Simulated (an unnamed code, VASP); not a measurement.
**Two plane-wave programs on Al3Cu**

```xyz
4
Lattice="3.8688 -0.0221 -0.0087 -0.0221 3.9266 -0.0449 -0.0087 -0.0449 3.9341" Properties=species:S:1:pos:R:3 pbc="T T T"
Al    0.0333    1.9444    1.8986
Al    1.8044    0.0908    2.0634
Al    1.9818    2.0014   -0.0946
Cu    0.0530   -0.0759    0.0094
```

Change from the starting cell: kmesh displaced: [1, 1, 1] Gamma-centred.

Alike in both runs: task single point; functional PBEsol; k mesh 1 × 1 × 1; occupations gaussian, width 0.1 eV; no spin polarisation.

|  | VASP | unnamed code |
| --- | --- | --- |
| version | VASP 6.6.1 | unnamed code |
| potentials or method | VASP PAW PBE potentials, release 64 (Al, Cu), cutoff 520 eV | scalar-relativistic, plane waves, PAW |
| valence electrons in the cell | 20 | 28 |

VASP gave:

| Item | Value |
| --- | --- |
| gap on the k mesh at the Fermi level (eV) | 0.19 |
| least direct gap on the mesh (eV) | 0.19 |
| pressure (GPa) | -2.3 |
| traceless stress, the component that is largest in VASP (GPa) | -18.28 |
| rms of the force components (eV/Å) | 0.429 |

Task: What did the unnamed code give for the same quantities?

Result: gap on the k mesh at the Fermi level (eV): 0.21; least direct gap on the mesh (eV): 0.21; pressure (GPa): -3.2; traceless stress, the component that is largest in VASP (GPa): -16.85; rms of the force components (eV/Å): 0.423.

VASP's potentials were made for PBE, not for PBEsol. Atom by atom the forces differ by 0.011 eV/Å (rms over components). The functional is the same, so the differences come from potentials, cutoffs and numerics. VASP's potentials hold 20 valence electrons a cell and the unnamed code's 28, so a difference there can come from the potentials and not from the codes.

The k mesh is coarse, so the values compare programs but aren't converged.
